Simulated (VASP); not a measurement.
# ZrInSe3: single point with PBE

Crystal: ZrInSe3.

```xyz
10
Lattice="8.4688 0.0000 0.0000 -4.2344 7.3342 0.0000 0.0000 0.0000 7.2813" Properties=species:S:1:pos:R:3 pbc="T T T"
Zr    0.0000    4.8895    0.0000
Zr    4.2344    2.4447    0.0000
In    0.0000    0.0000    4.9120
In    0.0000    0.0000    2.3693
Se    0.0000    4.8895    3.6406
Se    4.2344    2.4447    3.6406
Se    0.0000    0.0000    0.0000
Se    4.2344    0.0000    3.6406
Se   -2.1172    3.6671    3.6406
Se    2.1172    3.6671    3.6406
```

The cell was generated, and may not be a known phase.

```yaml
Program: VASP 6.6.1
Task: single point
Functional: PBE
Potentials_or_basis: VASP PAW PBE potentials, release 64 (Zr_sv, In_d, Se)
Cutoff: 500 eV
k_mesh: 2 × 2 × 2
Occupations: gaussian, width 0.15 eV
Spin: no spin polarisation
```

The pressure is 0.2 GPa, the largest force is 0.053 eV/Å and the band gap on the k mesh is zero (bands 43 and 44 overlap by 0.10 eV).

Forces in eV/Å, atoms in the order of the input:
```
Zr   0.000  0.000  0.000
Zr   0.000  0.000  0.000
In   0.000  0.000  0.053
In   0.000  0.000 -0.053
Se   0.000  0.000  0.000
Se   0.000  0.000  0.000
Se   0.000  0.000  0.000
Se   0.000  0.000  0.000
Se   0.000  0.000  0.000
Se   0.000  0.000  0.000
```

Stress tensor (GPa, compression positive):
```
0.29 0.00 0.00
0.00 0.29 0.00
0.00 0.00 0.00
```

Levels at points of the mesh, in eV from the Fermi level:
| k point | band 38 | band 39 | band 40 | band 41 | band 42 | band 43 | band 44 | band 45 | band 46 | band 47 |
| --- | --- | --- | --- | --- | --- | --- | --- | --- | --- | --- |
| (0.00, 0.00, 0.00) | -1.14 | -1.14 | -1.13 | -0.02 | -0.02 | -0.01 | 0.02 | 0.18 | 0.18 | 0.25 |
| (0.50, 0.00, 0.00) | -1.05 | -0.66 | -0.53 | -0.40 | -0.09 | 0.01 | 0.01 | 0.02 | 0.23 | 0.24 |
| (0.00, 0.00, 0.50) | -1.17 | -1.17 | -1.13 | -0.88 | 0.11 | 0.11 | 0.14 | 0.14 | 0.24 | 0.24 |
| (0.50, 0.00, 0.50) | -1.37 | -1.14 | -0.72 | -0.17 | -0.14 | 0.00 | 0.01 | 0.02 | 0.06 | 0.15 |

Wall time 4 min on 1 thread of Intel(R) Xeon(R) Processor (Emerald Rapids) (shared host), peak memory 0.54 GiB.

Caveat: the k points lie up to 0.43 Å⁻¹ apart; spin-orbit coupling is left out, which moves the levels of the heavy elements.
